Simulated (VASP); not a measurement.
Set up this calculation in VASP 6.6.1, as the native input.

* Task: single point
* Functional: PBE
* Potentials or basis: VASP PAW PBE potentials, release 64 (Os, H, Ta_pv)
* Cutoff: 600 eV
* k mesh: 6 × 6 × 5
* Occupations: fermi-dirac, width 0.1 eV
* Spin: non-collinear spin, zero start, spin-orbit coupling
* Starting moments: [[0.0, 0.0, 0.0], [0.0, 0.0, 0.0], [0.0, 0.0, 0.0], [0.0, 0.0, 0.0], [0.0, 0.0, 0.0]] μB
* Dipole correction: no
* Further INCAR settings: ALGO = Normal; EDIFF = 1e-06; NBANDS = 44

The structure of TaH2Os2 lies in POSCAR:

```
TaH2Os2
1.0
    3.7526879962      0.0000002887      0.0000000000
   -1.8763442481      3.2499229929      0.0000000000
    0.0000000000      0.0000000000      3.8312320000
Os H Ta
2 2 1
Direct
    0.3333333333      0.6666666667      0.5000000000
    0.6666666667      0.3333333333      0.5000000000
    0.6666666667      0.3333333333      0.0000000000
    0.3333333333      0.6666666667      0.0000000000
    0.0000000000      0.0000000000      0.0000000000
```

One way to write it, as run:

INCAR

```
ALGO     = Normal         # electronic algorithm
EDIFF    = 1E-6           # SCF threshold, eV
ENCUT    = 600            # plane-wave cutoff, eV
GGA      = PE             # functional
GGA_COMPAT= False        
ISIF     = 2              # what is computed and relaxed
ISMEAR   = -1             # smearing method
LASPH    = True           # aspherical terms in the spheres
LCHARG   = False          # write CHGCAR
LMAXMIX  = 4              # l up to which the mixer works
LORBIT   = 11             # projections on sites
LORBMOM  = True         
LREAL    = False          # projectors in reciprocal space
LSORBIT  = True           # spin-orbit coupling
LWAVE    = False          # write WAVECAR
MAGMOM   = 0 0 0 0 0 0 0 0 0 0 0 0 0 0 0 # initial moments
NBANDS   = 44             # bands
NELM     = 200            # most SCF steps
PREC     = Accurate       # precision mode
SIGMA    = 0.1            # smearing width, eV
```

KPOINTS

```
k-points
0
Gamma
  6 6 5
```

Potentials or basis: VASP PAW PBE potentials, release 64 (Os, H, Ta_pv).

Run with:

```bash
$ cat potpaw_PBE.64/Os/POTCAR potpaw_PBE.64/H/POTCAR potpaw_PBE.64/Ta_pv/POTCAR > POTCAR
$ mpirun -np 1 vasp_ncl > vasp.out
```

Results of the run:

```
Pressure                                              : 95.3 GPa
Net moment                                            : 0.00 μB per cell
Valence electrons inside the program's atomic spheres : Os 8.43; H 0.56; Ta 8.92
```

Caveat: the stress differs along the axes, from 24 to 131 GPa.

It took 2.3 min on 1 thread of Intel(R) Xeon(R) Processor (Emerald Rapids), with other jobs on the host, peak memory 0.33 GiB.
